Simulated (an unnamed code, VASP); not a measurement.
One calculation of Ge, two programs

File INCAR:

```
SYSTEM = Ge
ALGO     = Fast           ! electronic algorithm
EDIFF    = 1E-7           ! SCF threshold, eV
EDIFFG   = -0.01          ! ionic threshold
ENCUT    = 600            ! plane-wave cutoff, eV
GGA      = PE             ! functional
IBRION   = 2              ! ionic algorithm
ISIF     = 3              ! what is computed and relaxed
ISMEAR   = 0              ! smearing method
LASPH    = .TRUE.         ! aspherical terms in the spheres
LCHARG   = .FALSE.        ! write CHGCAR
LREAL    = .FALSE.        ! projectors in reciprocal space
LWAVE    = .FALSE.        ! write WAVECAR
NELM     = 60             ! most SCF steps
NSW      = 100            ! ionic steps
PREC     = Accurate       ! precision mode
SIGMA    = 0.1            ! smearing width, eV
```

File KPOINTS:

```
k-points
0
G
  12 12 16
  0 0 0
```

Contents of POSCAR:

```
Ge
1.0
    4.8583984294      0.0000000000      0.0000000000
   -2.4291992147      4.2074964616      0.0000000000
    0.0000000000      0.0000000000      2.8365028663
Ge
3
Direct
    0.3333333333      0.6666666667      0.5000000000
    0.0000000000      0.0000000000      0.0000000000
    0.6666666667      0.3333333333      0.5000000000
```

Input for the unnamed code:

```yaml
crystal:
  lattice:
    - [4.8583984294, 0.0, 0.0]
    - [-2.4291992147, 4.2074964616, 0.0]
    - [0.0, 0.0, 2.8365028663]
  atoms:
    - { symbol: Ge, position: [0.3333333333, 0.6666666667, 0.5] }
    - { symbol: Ge, position: [0.0, 0.0, 0.0] }
    - { symbol: Ge, position: [0.6666666667, 0.3333333333, 0.5] }
basis:
  ecutwfc: 420
kpoints:
  mp_grid: { grid: [12, 12, 16] }
hamiltonian:
  xc: pbe
scf:
  occupations: { method: gaussian, width: 0.1 }
output:
  forces: true
  stress: true
  eigenvalues: true
relax:
  adjacent_minimum: "off"
  f_tol: 0.01
  max_steps: 80
  cell: { stress_tol: 0.05 }
```

Alike in both runs: task relaxation of cell and atoms; functional PBE; k mesh 12 × 12 × 16; occupations gaussian, width 0.1 eV; no spin polarisation.

```csv
,VASP,unnamed code
version,VASP 6.6.1,unnamed code
potentials or method,"VASP PAW PBE potentials, release 64 (Ge_d)","scalar-relativistic, plane waves, PAW"
plane-wave cutoff (eV),600,420
valence electrons in the cell,42,42
```

VASP gave:

- gap on the k mesh at the Fermi level, each at its own relaxed structure (eV): none
- relaxed volume (Å³/atom): 19.41
- relaxed length of the cell vector where the two differ most in proportion (Å): 4.890

Problem. Which values does the unnamed code return?

Solution. gap on the k mesh at the Fermi level, each at its own relaxed structure (eV): none; relaxed volume (Å³/atom): 19.37; relaxed length of the cell vector where the two differ most in proportion (Å): 4.886.

A gap of «none» marks a metal or a gap that the smearing closes.
